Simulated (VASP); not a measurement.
# Tl (Fm-3m) in VASP: notebook

Tl is run at these levels: r2SCAN; tasks: single point.

Everything below comes from runs of VASP 6.6.1. Logs are shortened: lines on timing, memory, paths and dates and some standing lists are left out, and cuts for length are marked.

## 1. The cell of the first run

Symmetry: Fm-3m, No. 225, cubic system. The conventional cell has a = 5.014 Å, b = 5.014 Å, c = 5.014 Å, α = 90.00°, β = 90.00°, γ = 90.00°. Within 4.7 Å of Tl (site symmetry m-3m) lie 12 Tl at 3.55 Å.

This isn't the form of Tl at room conditions, which is hcp.

## 2. Single point, r2SCAN

Contents of POSCAR:

```
Tl
1.0
    0.0000000000      2.5069067250      2.5069067250
    2.5069067250      0.0000000000      2.5069067250
    2.5069067250      2.5069067250      0.0000000000
Tl
1
Direct
    0.0000000000      0.0000000000      0.0000000000
```

Contents of INCAR.step1:

```
SYSTEM = Tl
  ALGO = Normal
  EDIFF = 1E-4
  ENCUT = 520
  GGA = PE
  ISMEAR = -1
  LASPH = .TRUE.
  LCHARG = .FALSE.
  LREAL = .FALSE.
  LWAVE = .TRUE.
  NBANDS = 12
  NELM = 100
  PREC = Accurate
  SIGMA = 0.1
```

Contents of INCAR.step2:

```
SYSTEM = Tl
  ALGO = Normal
  EDIFF = 1E-7
  ENCUT = 520
  ISIF = 2
  ISMEAR = -1
  ISTART = 1
  LASPH = .TRUE.
  LCHARG = .FALSE.
  LMIXTAU = .TRUE.
  LREAL = .FALSE.
  LWAVE = .FALSE.
  METAGGA = R2SCAN
  NBANDS = 12
  NELM = 100
  PREC = Accurate
  SIGMA = 0.1
```

Contents of KPOINTS:

```
k-points
0
G
  12 12 12
  0 0 0
```

Potentials or basis: VASP PAW PBE potentials, release 64 (Tl_d).

Run with:

```console
$ cat potpaw_PBE.64/Tl_d/POTCAR > POTCAR
$ cp INCAR.step1 INCAR
$ mpirun -np 1 vasp_std > vasp.out
$ cp INCAR.step2 INCAR
$ mpirun -np 1 vasp_std > vasp.out
```

OUTCAR:

```text
SYSTEM = Tl
   EDIFF = 1E-7
   ENCUT = 520
   ISIF = 2
   ISMEAR = -1
   ISTART = 1
   LASPH = .TRUE.
   LREAL = .FALSE.
   METAGGA = R2SCAN
   NELM = 100
   PREC = Accurate

 ion  position               nearest neighbor table
   1  0.000  0.000  0.000-

  LATTYP: Found a face centered cubic cell.
 ALAT       =     5.0138134500

  Lattice vectors:

 A1 = (   0.0000000000,   2.5069067250,   2.5069067250)
 A2 = (   2.5069067250,   0.0000000000,   2.5069067250)
 A3 = (   2.5069067250,   2.5069067250,   0.0000000000)

Analysis of symmetry for initial positions (statically):
=====================================================================
 Subroutine PRICEL returns:
 Original cell was already a primitive cell.

 Routine SETGRP: Setting up the symmetry group for a
 face centered cubic supercell.

 Subroutine GETGRP returns: Found 48 space group operations
 (whereof 48 operations were pure point group operations)
 out of a pool of 48 trial point group operations.

The static configuration has the point symmetry O_h .

Analysis of symmetry for dynamics (positions and initial velocities):
=====================================================================
 Subroutine PRICEL returns:
 Original cell was already a primitive cell.

 Routine SETGRP: Setting up the symmetry group for a
 face centered cubic supercell.

 Subroutine GETGRP returns: Found 48 space group operations
 (whereof 48 operations were pure point group operations)
 out of a pool of 48 trial point group operations.

The dynamic configuration has the point symmetry O_h .

 Subroutine INISYM returns: Found 48 space group operations
 (whereof 48 operations are pure point group operations),
 and found     1 'primitive' translations

----------------------------------------------------------------------------------------

                                     Primitive cell

  volume of cell :      31.5097

  direct lattice vectors                    reciprocal lattice vectors
     0.000000000  2.506906725  2.506906725    -0.199448984  0.199448984  0.199448984
     2.506906725  0.000000000  2.506906725     0.199448984 -0.199448984  0.199448984
     2.506906725  2.506906725  0.000000000     0.199448984  0.199448984 -0.199448984

  length of vectors
     3.545301490  3.545301490  3.545301490     0.345455774  0.345455774  0.345455774

  position of ions in fractional coordinates (direct lattice)
     0.000000000  0.000000000  0.000000000

  ion indices of the primitive-cell ions
   primitive index   ion index
                 1           1

----------------------------------------------------------------------------------------

 KPOINTS: k-points

Automatic generation of k-mesh.
 Grid dimensions read from file:
 generate k-points for:   12   12   12

 Generating k-lattice:

  Cartesian coordinates                     Fractional coordinates (reciprocal lattice)
    -0.016620749  0.016620749  0.016620749     0.083333333  0.000000000  0.000000000
     0.016620749 -0.016620749  0.016620749     0.000000000  0.083333333  0.000000000
     0.016620749  0.016620749 -0.016620749     0.000000000  0.000000000  0.083333333

  Length of vectors
     0.028787981  0.028787981  0.028787981

  Shift w.r.t. Gamma in fractional coordinates (k-lattice)
     0.000000000  0.000000000  0.000000000

 Subroutine IBZKPT returns following result:
 ===========================================

 Found     72 irreducible k-points:

 Following reciprocal coordinates:
            Coordinates               Weight
  0.000000  0.000000  0.000000      1.000000
  0.083333  0.000000  0.000000      8.000000
  0.166667  0.000000  0.000000      8.000000
  0.250000  0.000000  0.000000      8.000000
  0.333333  0.000000  0.000000      8.000000
  0.416667  0.000000  0.000000      8.000000
[... 16 lines left out ...]
  0.500000  0.166667  0.000000     24.000000
 -0.416667  0.166667  0.000000     24.000000
 [... further k-points ...]
   k-points           NKPTS =     72   k-points in BZ     NKDIM =     72   number of bands    NBANDS=     12
   number of dos      NEDOS =    301   number of ions     NIONS =      1
   total plane-waves  NPLWV =  21952
   dimension x,y,z NGX =    28 NGY =   28 NGZ =   28
   dimension x,y,z NGXF=    56 NGYF=   56 NGZF=   56
   ions per type =               1
   NGX,Y,Z   is equivalent  to a cutoff of  13.13, 13.13, 13.13 a.u.
   NGXF,Y,Z  is equivalent  to a cutoff of  26.26, 26.26, 26.26 a.u.
 SYSTEM =  Tl
   PREC   = accura    normal or accurate (medium, high low for compatibility)
   ISTART =      1    job   : 0-new  1-cont  2-samecut
   ICHARG =      0    charge: 1-file 2-atom 10-const
   ISPIN  =      1    spin polarized calculation?
   LNONCOLLINEAR =      F non collinear calculations
   LSORBIT =      F    spin-orbit coupling
   LASPH  =      T    aspherical Exc in radial PAW
   ENCUT  =  520.0 eV  38.22 Ry    6.18 a.u.   6.59  6.59  6.59*2*pi/ulx,y,z
   NELM   =    100;   NELMIN=  2; NELMDL=  0     # of ELM steps
   EDIFF  = 0.1E-06   stopping-criterion for ELM
   LREAL  =      F    real-space projection
   EDIFFG = 0.1E-05   stopping-criterion for IOM
   NSW    =      0    number of steps for IOM
   IBRION =     -1    ionic relax: 0-MD 1-quasi-New 2-CG
   NFREE  =      0    steps in history (QN), initial steepest desc. (CG)
   ISIF   =      2    stress and relaxation
   ISYM   =      2    0-nonsym 1-usesym 2-fastsym
   POTIM  = 0.5000    time-step for ionic-motion
   TEBEG  =    0.0;   TEEND  =   0.0 temperature during run
   PSTRESS=    0.0 pullay stress
   NELECT =      13.0000    total number of electrons
   NUPDOWN=      -1.0000    fix difference up-down
   EMIN   =  10.00;   EMAX   =-10.00  energy-range for DOS
   EFERMI =   0.00;   METHOD = LEGACY
   ISMEAR =    -1;   SIGMA  =   0.10  broadening in eV -4-tet -1-fermi 0-gaus
   EFERMI_NEDOS =   21; number of points for ismear=-14 and -15
   IALGO  =     38    algorithm
   IMIX   =      4    mixing-type and parameters
     AMIX     =   0.40;   BMIX     =  1.00
     AMIX_MAG =   1.60;   BMIX_MAG =  1.00
  volume/ion in A,a.u.               =      31.51       212.64
  Fermi-wavevector in a.u.,A,eV,Ry     =   1.218731  2.303067 20.208797  1.485305
  Thomas-Fermi vector in A             =   2.354007
   LORBIT       =      0    0 simple, 1 ext, 2 COOP (PROOUT), +10 PAW based schemes
   METAGGA = R2SCAN    functional components
   LHFCALC =     F    Hartree Fock is set to
   AEXX    =    0.0000 exact exchange contribution
   IVDW    =     0    specifies the selected vdW correction
   LEPSILON=     F    determine dielectric tensor
   LRPA    =     F    only Hartree local field effects (RPA)
 non-spin polarized calculation
  energy-cutoff  :      520.00
  volume of cell :       31.51
 maximum number of plane-waves:       881
   NGX = 13   NGY = 13   NGZ = 13

 number of electron      13.0000003 magnetization

 Free energy of the ion-electron system (eV)
  ---------------------------------------------------
  ext. energy  EPLUGINS =         0.00000000
  ---------------------------------------------------
  free energy    TOTEN  =       -53.16009735 eV

  energy without entropy =      -53.13891913  energy(sigma->0) =      -53.14950824

 E-fermi :   5.5366     XC(G=0): -10.2914

 val. band max:        5.4699117969   @ k =   0.5000   0.4167   0.0833
 cond. band min:       5.5654199892   @ k =  -0.4167   0.4167   0.1667
 fundamental gap:      0.0955081923
 Fermi energy:         5.5365909550

 k-point     1 :       0.0000    0.0000    0.0000
  band No.  band energies     occupation
      1      -6.4909      2.00000
      2      -6.4909      2.00000
      3      -6.4909      2.00000
      4      -6.2698      2.00000
      5      -6.2698      2.00000
      6      -4.2383      2.00000
      7      15.3197      0.00000
      8      15.3197      0.00000
      9      15.3197      0.00000
     10      17.0122      0.00000
     11      19.5222      0.00000
     12      20.3821      0.00000

 k-point     2 :       0.0833    0.0000    0.0000
  band No.  band energies     occupation
      1      -6.4944      2.00000
      2      -6.4759      2.00000
      3      -6.4759      2.00000
      4      -6.2715      2.00000
      5      -6.2715      2.00000
      6      -4.0972      2.00000
      7      13.7612      0.00000
      8      15.1559      0.00000
      9      15.1559      0.00000
     10      16.8485      0.00000
     11      20.0028      0.00000
     12      20.6791      0.00000

 k-point     3 :       0.1667    0.0000    0.0000
  band No.  band energies     occupation
      1      -6.5097      2.00000
      2      -6.4462      2.00000
      3      -6.4462      2.00000
      4      -6.2642      2.00000
      5      -6.2642      2.00000
      6      -3.6667      2.00000
      7      11.1016      0.00000
      8      14.7508      0.00000
      9      14.7508      0.00000
     10      16.6906      0.00000
     11      20.0130      0.00000
     12      20.8739      0.00000

 k-point     4 :       0.2500    0.0000    0.0000
  band No.  band energies     occupation
      1      -6.5410      2.00000
      2      -6.4378      2.00000
      3      -6.4378      2.00000
      4      -6.2202      2.00000
      5      -6.2202      2.00000
      6      -2.9411      2.00000
      7       8.4585      0.00000
      8      14.2589      0.00000
      9      14.2589      0.00000
     10      16.5671      0.00000
     11      19.0616      0.00000
     12      20.0355      0.00000

 k-point     5 :       0.3333    0.0000    0.0000
  band No.  band energies     occupation
      1      -6.5799      2.00000
      2      -6.4541      2.00000
      3      -6.4541      2.00000
      4      -6.1493      2.00000
      5      -6.1493      2.00000
      6      -1.9427      2.00000
      7       6.0455      0.01225
      8      13.8071      0.00000
      9      13.8071      0.00000
     10      16.4836      0.00000
     11      18.2848      0.00000
     12      19.4191      0.00000
[... 228 lines left out ...]
      1      -6.5903      2.00000
      2      -6.4320      2.00000
      3      -6.3408      2.00000
      4      -6.2855      2.00000
      5      -6.1276      2.00000
      6      -2.1406      2.00000
      7       7.9045      0.00000
      8      11.9866      0.00000
      9      12.0170      0.00000
     10      15.3639      0.00000
     11      17.8779      0.00000
     12      21.9492      0.00000

 k-point    22 :       0.4167    0.1667    0.0000
  band No.  band energies     occupation
      1      -6.5922      2.00000
      2      -6.4523      2.00000
      3      -6.3594      2.00000
      4      -6.2416      2.00000
      5      -6.0749      2.00000
      6      -1.0963      2.00000
      7       5.7267      0.26000
      8      11.1628      0.00000
      9      11.8476      0.00000
     10      15.0916      0.00000
     11      19.6821      0.00000
     12      21.1355      0.00000

 k-point    23 :       0.5000    0.1667    0.0000
  band No.  band energies     occupation
      1      -6.5860      2.00000
      2      -6.4652      2.00000
      3      -6.3786      2.00000
      4      -6.1962      2.00000
      5      -6.0606      2.00000
      6      -0.0294      2.00000
      7       4.0497      2.00000
      8      10.4314      0.00000
      9      12.0148      0.00000
     10      15.0898      0.00000
     11      20.2430      0.00000
     12      20.8806      0.00000

 k-point    24 :      -0.4167    0.1667    0.0000
  band No.  band energies     occupation
      1      -6.5656      2.00000
      2      -6.4722      2.00000
      3      -6.3881      2.00000
      4      -6.1642      2.00000
      5      -6.0944      2.00000
      6       0.1987      2.00000
      7       3.7504      2.00000
      8       9.9337      0.00000
      9      12.4914      0.00000
     10      15.3314      0.00000
     11      19.7855      0.00000
     12      20.4527      0.00000

 [... further k-points ...]

------------------------ aborting loop because EDIFF is reached ----------------------------------------

  FORCE on cell =-STRESS in cart. coord.  units (eV):
  Direction    XX          YY          ZZ          XY          YZ          ZX
  --------------------------------------------------------------------------------------
  -------------------------------------------------------------------------------------
  Total       -0.2901072     -0.2901072     -0.2901072     -0.0000000     -0.0000000      0.0000000
  in kB      -14.7511050    -14.7511050    -14.7511050     -0.0000000     -0.0000000      0.0000000
  external PRESSURE =     -14.7511050 kB  Pullay stress =       0.0000000 kB

 VOLUME and BASIS-vectors are now :
 -----------------------------------------------------------------------------
  energy-cutoff  :      520.00
  volume of cell :       31.51
      direct lattice vectors                 reciprocal lattice vectors
     0.000000000  2.506906725  2.506906725    -0.199448984  0.199448984  0.199448984
     2.506906725  0.000000000  2.506906725     0.199448984 -0.199448984  0.199448984
     2.506906725  2.506906725  0.000000000     0.199448984  0.199448984 -0.199448984

 POSITION                                       TOTAL-FORCE (eV/Angst)
 -----------------------------------------------------------------------------------
      0.00000      0.00000      0.00000         0.000000     -0.000000      0.000000
 -----------------------------------------------------------------------------------
    total drift:                               -0.000000     -0.000000     -0.000000

  FREE ENERGIE OF THE ION-ELECTRON SYSTEM (eV)
  ---------------------------------------------------
  free  energy   TOTEN  =       -53.1600973467 eV

  energy  without entropy=      -53.1389191283  energy(sigma->0) =      -53.14950824
```

It took 2.1 min on 1 thread of AMD EPYC 9755, shared host; peak memory 0.14 GiB.

What came out:

```yaml
Free_energy: -53.1601 eV
Pressure: -1.5 GPa
Band_gap_on_the_k_mesh: zero (an odd number of electrons rules out a gap without spin polarisation)
```

Caveat: the PAW data sets were made with another functional, which shifts forces and pressure a little; spin-orbit coupling is left out, which moves the levels of the heavy elements.

## 3. Single point, r2SCAN

POSCAR is that of step 2.

Contents of INCAR.step1:

```
ALGO = Normal ; EDIFF = 1E-4
ENCUT = 520 ; GGA = PE
ISMEAR = -1 ; LASPH = True
LCHARG = False ; LREAL = False
LWAVE = True ; NBANDS = 12
NELM = 60 ; PREC = Accurate
SIGMA = 0.1
```

Contents of INCAR.step2:

```
ALGO = Normal ; EDIFF = 1E-6
ENCUT = 520 ; ISIF = 2
ISMEAR = -1 ; ISTART = 1
LASPH = True ; LCHARG = False
LMIXTAU = True ; LREAL = False
LWAVE = False ; METAGGA = R2SCAN
NBANDS = 12 ; NELM = 60
PREC = Accurate ; SIGMA = 0.1
```

Contents of KPOINTS:

```
k-points
0
Gamma
  12 12 12
```

Potentials or basis: VASP PAW PBE potentials, release 64 (Tl_d).

Run with:

```console
$ cat potpaw_PBE.64/Tl_d/POTCAR > POTCAR
$ cp INCAR.step1 INCAR
$ mpirun -np 1 vasp_std > vasp.out
$ cp INCAR.step2 INCAR
$ mpirun -np 1 vasp_std > vasp.out
```

It took 2 min on 1 thread of AMD EPYC 9755, shared host; peak memory 0.15 GiB.

The run converged. Its results:

```
Free energy            : -53.1601 eV
Pressure               : -1.5 GPa
Band gap on the k mesh : zero (an odd number of electrons rules out a gap without spin polarisation)
```

Levels at points of the mesh, in eV from the Fermi level:
| k point | band 4 | band 5 | band 6 | band 7 | band 8 | band 9 |
| --- | --- | --- | --- | --- | --- | --- |
| (0.00, 0.00, 0.00) | -11.81 | -11.81 | -9.77 | 9.78 | 9.78 | 9.78 |
| (0.50, 0.00, 0.00) | -11.60 | -11.60 | -5.59 | -2.53 | 7.84 | 7.84 |
| (0.50, 0.50, 0.00) | -11.55 | -11.55 | -4.03 | -1.54 | 4.02 | 4.02 |

Caveat: the PAW data sets were made with another functional, which shifts forces and pressure a little; spin-orbit coupling is left out, which moves the levels of the heavy elements.

## 4. Single point, r2SCAN

This run uses another cell than the first one, of 32.45 Å³/atom.

Contents of POSCAR:

```
Tl
1.0
    0.0000000000      2.5314858093      2.5314858093
    2.5314858093      0.0000000000      2.5314858093
    2.5314858093      2.5314858093      0.0000000000
Tl
1
Direct
    0.0000000000      0.0000000000      0.0000000000
```

Contents of INCAR.step1:

```
PREC = Accurate ; ENCUT = 520
ISMEAR = -1 ; SIGMA = 0.1
LREAL = False ; LASPH = True
NELM = 100 ; NBANDS = 12
GGA = PE ; ALGO = Normal
EDIFF = 1E-4 ; LWAVE = True
LCHARG = False
```

Contents of INCAR.step2:

```
PREC = Accurate ; ENCUT = 520
EDIFF = 1E-6 ; ISMEAR = -1
SIGMA = 0.1 ; LREAL = False
LASPH = True ; NELM = 100
ALGO = Normal ; ISIF = 2
LWAVE = False ; LCHARG = False
METAGGA = R2SCAN ; LMIXTAU = True
NBANDS = 12 ; ISTART = 1
```

Contents of KPOINTS:

```
Automatic mesh
0
Gamma
  12 12 12
```

Run with:

```console
$ cat potpaw_PBE.64/Tl_d/POTCAR > POTCAR
$ cp INCAR.step1 INCAR
$ mpirun -np 1 vasp_std > vasp.out
$ cp INCAR.step2 INCAR
$ mpirun -np 1 vasp_std > vasp.out
```

Wall time 2.1 min (1 thread of AMD EPYC 9755, shared host); peak memory 0.14 GiB.

Results (log left out):

```
Free energy            : -53.1500 eV
Pressure               : -2.1 GPa
Band gap on the k mesh : zero (an odd number of electrons rules out a gap without spin polarisation)
```

Levels at points of the mesh, in eV from the Fermi level:
```tsv
k point	band 4	band 5	band 6	band 7	band 8	band 9
(0.00, 0.00, 0.00)	-11.80	-11.80	-9.60	9.52	9.52	9.52
(0.50, 0.00, 0.00)	-11.61	-11.61	-5.60	-2.43	7.64	7.64
(0.50, 0.50, 0.00)	-11.57	-11.57	-4.11	-1.47	3.95	3.95
```

Caveat: the PAW data sets were made with another functional, which shifts forces and pressure a little; spin-orbit coupling is left out, which moves the levels of the heavy elements.

The gap in the log of VASP goes by the Fermi energy; the results here count the filled bands.